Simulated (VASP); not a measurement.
# NiO2 (R-3m) in VASP: single point with LDA+U

Aim: the single point of NiO2 with LDA+U.

All numbers are computed with VASP 6.6.1; they aren't measurements. Logs are shortened: lines on timing, memory, paths and dates and some standing lists are left out, and cuts for length are marked.

### Step 1. The cell of the first run

It takes space group R-3m (No. 166, trigonal). The conventional cell has a = 2.804 Å, b = 2.804 Å, c = 20.923 Å, α = 90.00°, β = 90.00°, γ = 120.00°. Ni (site symmetry -3m) has 6 O at 1.88 Å within 2.5 Å. Within 2.5 Å of O (site symmetry 3m) lie 3 Ni at 1.88 Å and 3 O at 2.50 Å.

### Step 2. Single point, LDA+U, collinear spin, ferromagnetic start

The input, INCAR:

```
SYSTEM = NiO2
  PREC = Accurate
  ENCUT = 700
  EDIFF = 1E-6
  ISMEAR = -1
  SIGMA = 0.1
  LREAL = .FALSE.
  LASPH = .TRUE.
  NELM = 200
  ALGO = Normal
  ISIF = 2
  LWAVE = .FALSE.
  LCHARG = .FALSE.
  ISPIN = 2
  MAGMOM = 1 0 0
  LORBIT = 11
  LMAXMIX = 4
  LDAU = .TRUE.
  LDAUTYPE = 2
  LDAUL = 2 -1
  LDAUU = 5 0
  LDAUJ = 0 0
  LDAUPRINT = 1
  GGA = CA
  NBANDS = 26
  GGA_COMPAT = .FALSE.
```

The input, KPOINTS:

```
regular mesh
0
G
  7 7 7
  0 0 0
```

The input, POSCAR:

```
NiO2
1.0
    1.4021290000      0.8095195556      6.9742946667
   -1.4021290000      0.8095195556      6.9742946667
    0.0000000000     -1.6190391112      6.9742946667
Ni O
1 2
Direct
    0.0000000000      0.0000000000      0.0000000000
    0.6212106667      0.6212106667      0.6212106667
    0.3787893333      0.3787893333      0.3787893333
```

Potentials or basis: VASP PAW LDA potentials, release 64 (Ni_sv_GW, O).

The run is started by

```
$ cat potpaw_LDA.64/Ni_sv_GW/POTCAR potpaw_LDA.64/O/POTCAR > POTCAR
$ mpirun -np 1 vasp_std > vasp.out
```

OUTCAR:

```text
SYSTEM = NiO2
   PREC = Accurate
   ENCUT = 700
   EDIFF = 1E-6
   ISMEAR = -1
   LREAL = .FALSE.
   LASPH = .TRUE.
   NELM = 200
   ISIF = 2
   ISPIN = 2
   LORBIT = 11
   GGA = CA

 ion  position               nearest neighbor table
   1  0.000  0.000  0.000-   2 1.88   2 1.88   3 1.88   3 1.88   2 1.88   3 1.88
   2  0.621  0.621  0.621-   1 1.88   1 1.88   1 1.88
   3  0.379  0.379  0.379-   1 1.88   1 1.88   1 1.88

  LATTYP: Found a trigonal (rhomboedric) cell.
 ALAT       =     7.1597537487
 COS(alpha) =     0.9232974560

  Lattice vectors:

 A1 = (   1.4021290000,   0.8095195556,   6.9742946667)
 A2 = (  -1.4021290000,   0.8095195556,   6.9742946667)
 A3 = (   0.0000000000,  -1.6190391112,   6.9742946667)

Analysis of symmetry for initial positions (statically):
=====================================================================
 Subroutine PRICEL returns:
 Original cell was already a primitive cell.

 Routine SETGRP: Setting up the symmetry group for a
 trigonal (rhombohedral) supercell.

 Subroutine GETGRP returns: Found 12 space group operations
 (whereof 12 operations were pure point group operations)
 out of a pool of 12 trial point group operations.

The static configuration has the point symmetry D_3d.

Analysis of symmetry for dynamics (positions and initial velocities):
=====================================================================
 Subroutine PRICEL returns:
 Original cell was already a primitive cell.

 Routine SETGRP: Setting up the symmetry group for a
 trigonal (rhombohedral) supercell.

 Subroutine GETGRP returns: Found 12 space group operations
 (whereof 12 operations were pure point group operations)
 out of a pool of 12 trial point group operations.

The dynamic configuration has the point symmetry D_3d.

Analysis of structural, dynamic, and magnetic symmetry:
=====================================================================
 Subroutine PRICEL returns:
 Original cell was already a primitive cell.

 Routine SETGRP: Setting up the symmetry group for a
 trigonal (rhombohedral) supercell.

 Subroutine GETGRP returns: Found 12 space group operations
 (whereof 12 operations were pure point group operations)
 out of a pool of 12 trial point group operations.

The overall configuration has the point symmetry D_3d.

 Subroutine INISYM returns: Found 12 space group operations
 (whereof 12 operations are pure point group operations),
 and found     1 'primitive' translations

----------------------------------------------------------------------------------------

                                     Primitive cell

  volume of cell :      47.4971

  direct lattice vectors                    reciprocal lattice vectors
     1.402129000  0.809519556  6.974294667     0.356600570  0.205883435  0.047794558
    -1.402129000  0.809519556  6.974294667    -0.356600570  0.205883435  0.047794558
     0.000000000 -1.619039111  6.974294667     0.000000000 -0.411766870  0.047794558

  length of vectors
     7.159753749  7.159753749  7.159753749     0.414531392  0.414531392  0.414531392

  position of ions in fractional coordinates (direct lattice)
     0.000000000  0.000000000  0.000000000
     0.621210667  0.621210667  0.621210667
     0.378789333  0.378789333  0.378789333

  ion indices of the primitive-cell ions
[... 71 lines left out ...]
   LNONCOLLINEAR =      F non collinear calculations
   LSORBIT =      F    spin-orbit coupling
   LASPH  =      T    aspherical Exc in radial PAW
   ENCUT  =  700.0 eV  51.45 Ry    7.17 a.u.  15.45 15.45 15.45*2*pi/ulx,y,z
   NELM   =    200;   NELMIN=  2; NELMDL= -5     # of ELM steps
   EDIFF  = 0.1E-05   stopping-criterion for ELM
   LREAL  =      F    real-space projection
   EDIFFG = 0.1E-04   stopping-criterion for IOM
   NSW    =      0    number of steps for IOM
   IBRION =     -1    ionic relax: 0-MD 1-quasi-New 2-CG
   NFREE  =      0    steps in history (QN), initial steepest desc. (CG)
   ISIF   =      2    stress and relaxation
   ISYM   =      2    0-nonsym 1-usesym 2-fastsym
   POTIM  = 0.5000    time-step for ionic-motion
   TEBEG  =    0.0;   TEEND  =   0.0 temperature during run
   PSTRESS=    0.0 pullay stress
   NELECT =      30.0000    total number of electrons
   NUPDOWN=      -1.0000    fix difference up-down
   EMIN   =  10.00;   EMAX   =-10.00  energy-range for DOS
   EFERMI =   0.00;   METHOD = LEGACY
   ISMEAR =    -1;   SIGMA  =   0.10  broadening in eV -4-tet -1-fermi 0-gaus
   EFERMI_NEDOS =   21; number of points for ismear=-14 and -15
   IALGO  =     38    algorithm
   IMIX   =      4    mixing-type and parameters
     AMIX     =   0.40;   BMIX     =  1.00
     AMIX_MAG =   1.60;   BMIX_MAG =  1.00
  volume/ion in A,a.u.               =      15.83       106.84
  Fermi-wavevector in a.u.,A,eV,Ry     =   1.404623  2.654352 26.843811  1.972964
  Thomas-Fermi vector in A             =   2.527166
   LORBIT       =     11    0 simple, 1 ext, 2 COOP (PROOUT), +10 PAW based schemes
 LDA+U is selected, type is set to LDAUTYPE =  2
   angular momentum for each species LDAUL =     2   -1
   U (eV)           for each species LDAUU =   5.0  0.0
   J (eV)           for each species LDAUJ =   0.0  0.0
   GGA     = CA    functional components
   LHFCALC =     F    Hartree Fock is set to
   AEXX    =    0.0000 exact exchange contribution
   IVDW    =     0    specifies the selected vdW correction
   LEPSILON=     F    determine dielectric tensor
   LRPA    =     F    only Hartree local field effects (RPA)
 spin polarized calculation
  energy-cutoff  :      700.00
  volume of cell :       47.50
 maximum number of plane-waves:      2021
 NGX is ok and might be reduce to    64

 number of electron      29.9999989 magnetization       0.0002616

atom =   1  type =  1  l = 2

 onsite density matrix

spin component  1

  0.7733  0.0000  0.0000  0.2082 -0.0000
  0.0000  0.6805  0.0000  0.0000  0.2082
  0.0000  0.0000  0.9387  0.0000  0.0000
  0.2082  0.0000  0.0000  0.6805  0.0000
 -0.0000  0.2082  0.0000  0.0000  0.7733

spin component  2

  0.7733  0.0000  0.0000  0.2082 -0.0000
  0.0000  0.6804  0.0000  0.0000  0.2082
  0.0000  0.0000  0.9387  0.0000  0.0000
  0.2082  0.0000  0.0000  0.6804  0.0000
 -0.0000  0.2082  0.0000  0.0000  0.7733

 occupancies and eigenvectors

  o =  0.5136  v =  0.0000  0.0000  0.0000  0.0000  0.0000 -0.6254  0.0000  0.0000  0.7803 -0.0000      0.0000  0.0000  0.0000  0.0000  0.0000  0.0000  0.0000  0.0000  0.0000  0.0000
  o =  0.5136  v =  0.0000  0.0000  0.0000  0.0000  0.0000 -0.0000 -0.7803 -0.0000  0.0000  0.6254      0.0000  0.0000  0.0000  0.0000  0.0000  0.0000  0.0000  0.0000  0.0000  0.0000
  o =  0.5136  v = -0.6254  0.0000  0.0000  0.7803 -0.0000  0.0000  0.0000  0.0000  0.0000  0.0000      0.0000  0.0000  0.0000  0.0000  0.0000  0.0000  0.0000  0.0000  0.0000  0.0000
  o =  0.5136  v =  0.0000 -0.7803 -0.0000  0.0000  0.6254  0.0000  0.0000  0.0000  0.0000  0.0000      0.0000  0.0000  0.0000  0.0000  0.0000  0.0000  0.0000  0.0000  0.0000  0.0000
  o =  0.9387  v =  0.0000  0.0000  0.0000  0.0000  0.0000  0.0000  0.0000 -1.0000  0.0000  0.0000      0.0000  0.0000  0.0000  0.0000  0.0000  0.0000  0.0000  0.0000  0.0000  0.0000
  o =  0.9387  v =  0.0000  0.0000 -1.0000  0.0000  0.0000  0.0000  0.0000  0.0000  0.0000  0.0000      0.0000  0.0000  0.0000  0.0000  0.0000  0.0000  0.0000  0.0000  0.0000  0.0000
  o =  0.9402  v =  0.0000  0.0000  0.0000  0.0000  0.0000  0.7803  0.0000  0.0000  0.6254  0.0000      0.0000  0.0000  0.0000  0.0000  0.0000  0.0000  0.0000  0.0000  0.0000  0.0000
  o =  0.9402  v =  0.0000  0.0000  0.0000  0.0000  0.0000  0.0000 -0.6254 -0.0000  0.0000 -0.7803      0.0000  0.0000  0.0000  0.0000  0.0000  0.0000  0.0000  0.0000  0.0000  0.0000
  o =  0.9402  v = -0.7803  0.0000 -0.0000 -0.6254  0.0000  0.0000  0.0000  0.0000  0.0000  0.0000      0.0000  0.0000  0.0000  0.0000  0.0000  0.0000  0.0000  0.0000  0.0000  0.0000
  o =  0.9402  v =  0.0000  0.6254  0.0000  0.0000  0.7803  0.0000  0.0000  0.0000  0.0000  0.0000      0.0000  0.0000  0.0000  0.0000  0.0000  0.0000  0.0000  0.0000  0.0000  0.0000

 number of electron      29.9999989 magnetization      -0.0000231

 Free energy of the ion-electron system (eV)
  ---------------------------------------------------
  ext. energy  EPLUGINS =         0.00000000
  ---------------------------------------------------
  free energy    TOTEN  =       -17.52020238 eV

  energy without entropy =      -17.52012913  energy(sigma->0) =      -17.52016575

 E-fermi :  -1.4171     XC(G=0):  -8.4407

 val. band max:       -2.3380987923   @ k =  -0.1429   0.1429   0.0000
 cond. band min:      -0.5107344293   @ k =   0.4286   0.4286   0.1429
 fundamental gap:      1.8273643630
 Fermi energy:        -1.4171111091

 spin component 1

 k-point     1 :       0.0000    0.0000    0.0000
  band No.  band energies     occupation
      1    -104.4000      1.00000
      2     -65.4613      1.00000
      3     -65.4613      1.00000
      4     -65.1606      1.00000
      5     -20.8577      1.00000
      6     -18.4861      1.00000
[... 1385 lines left out ...]
     25      19.2110      0.00000
     26      20.2144      0.00000

 [... further k-points ...]
[... 5 lines left out ...]
  --------------------------------------------------------------------------------------
  -------------------------------------------------------------------------------------
  Total       -2.8852564     -2.8852564     -1.8396884      0.0000000      0.0000000      0.0000000
  in kB      -97.3258350    -97.3258350    -62.0566034      0.0000000      0.0000000      0.0000000
  external PRESSURE =     -85.5694245 kB  Pullay stress =       0.0000000 kB

 VOLUME and BASIS-vectors are now :
 -----------------------------------------------------------------------------
  energy-cutoff  :      700.00
  volume of cell :       47.50
      direct lattice vectors                 reciprocal lattice vectors
     1.402129000  0.809519556  6.974294667     0.356600570  0.205883435  0.047794558
    -1.402129000  0.809519556  6.974294667    -0.356600570  0.205883435  0.047794558
     0.000000000 -1.619039111  6.974294667     0.000000000 -0.411766870  0.047794558

 POSITION                                       TOTAL-FORCE (eV/Angst)
 -----------------------------------------------------------------------------------
      0.00000      0.00000      0.00000         0.000000     -0.000000     -0.000000
      0.00000      0.00000     12.99752         0.000000     -0.000000      0.871090
      0.00000      0.00000      7.92537         0.000000      0.000000     -0.871090
 -----------------------------------------------------------------------------------
    total drift:                                0.000000      0.000000     -0.000000

  FREE ENERGIE OF THE ION-ELECTRON SYSTEM (eV)
  ---------------------------------------------------
  free  energy   TOTEN  =       -17.5202023784 eV

  energy  without entropy=      -17.5201291278  energy(sigma->0) =      -17.52016575

 total charge

# of ion       s       p       d       f       tot
--------------------------------------------------
    1        2.233   6.456   7.661   0.026  16.377
    2        1.575   3.314   0.000   0.000   4.890
    3        1.575   3.314   0.000   0.000   4.890
--------------------------------------------------
tot          5.384  13.084   7.661   0.026  26.156

 magnetization (x)

# of ion       s       p       d       f       tot
--------------------------------------------------
    1        0.000   0.000   0.000   0.000   0.000
    2       -0.000  -0.000   0.000   0.000  -0.000
    3       -0.000  -0.000   0.000   0.000  -0.000
--------------------------------------------------
tot          0.000  -0.000   0.000   0.000   0.000
```

Wall time 24 min (1 thread of Intel Xeon Platinum 8259CL at 2.50GHz (Skylake/Cascade Lake), shared host); peak memory 0.54 GiB.

Results:

- Free energy: -17.5202 eV
- Pressure: -8.6 GPa
- Largest force: 0.871 eV/Å
- Band gap on the k mesh: 1.83 eV (least direct gap 1.99 eV)
- Net moment: 0.00 μB per cell
- Valence electrons inside the program's atomic spheres: Ni 16.38; O 4.89

Forces on the atoms (eV/Å):
```
Ni   0.000  0.000  0.000
O    0.000  0.000  0.871
O    0.000  0.000 -0.871
```

Stress tensor (GPa, compression positive):
```
-9.73  0.00  0.00
 0.00 -9.73  0.00
 0.00  0.00 -6.21
```

Eigenvalues of the final occupation matrices:
```
    site  spin  trace               eigenvalues
site 1 d     1   3.85  0.51 0.51 0.94 0.94 0.94
site 1 d     2   3.85  0.51 0.51 0.94 0.94 0.94
```

Caveat: the cell stands under tension; the moments typed at the start vanished in this run.
